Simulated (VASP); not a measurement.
Here is a VASP 6.6.1 calculation.

INCAR

```
  ALGO = Normal
  EDIFF = 1E-6
  ENCUT = 500
  GGA = PS
  GGA_COMPAT = False
  ISIF = 2
  ISMEAR = 0
  LASPH = True
  LCHARG = False
  LREAL = False
  LWAVE = False
  NBANDS = 19
  NELM = 120
  PREC = Accurate
  SIGMA = 0.1
```

Contents of KPOINTS:

```
k-points
0
Gamma
  6 6 4
```

Contents of POSCAR:

```
Hg
1.0
    3.4618096384      0.0000000000      0.0000000000
   -1.7309048192      2.9980150899      0.0000000000
    0.0000000000      0.0000000000      5.4875482800
Hg
2
Direct
    0.6666666667      0.3333333333      0.7500000000
    0.3333333333      0.6666666667      0.2500000000
```

Potentials or basis: VASP PAW PBE potentials, release 64 (Hg).

Run with:

```console
$ cat potpaw_PBE.64/Hg/POTCAR > POTCAR
$ mpirun -np 1 vasp_std > vasp.out
```

**Question.** Estimate the pressure.

**Answer.** -2.1 GPa.

**Question.** What does it give for the band gap on the k mesh?

**Answer.** Zero (bands 12 and 13 overlap by 0.14 eV).

Stress tensor (GPa, compression positive):
```
-2.15  0.00  0.00
 0.00 -2.15  0.00
 0.00  0.00 -2.02
```

Caveat: the PAW data sets were made with another functional, which shifts forces and pressure a little; spin-orbit coupling is left out, which moves the levels of the heavy elements.

Time and hardware: the PBEsol single point behind this (2 atoms in its input) needed 26 s of wall time on one MPI rank of Intel Xeon Platinum 8259CL (Skylake/Cascade Lake). The host was shared with other jobs.
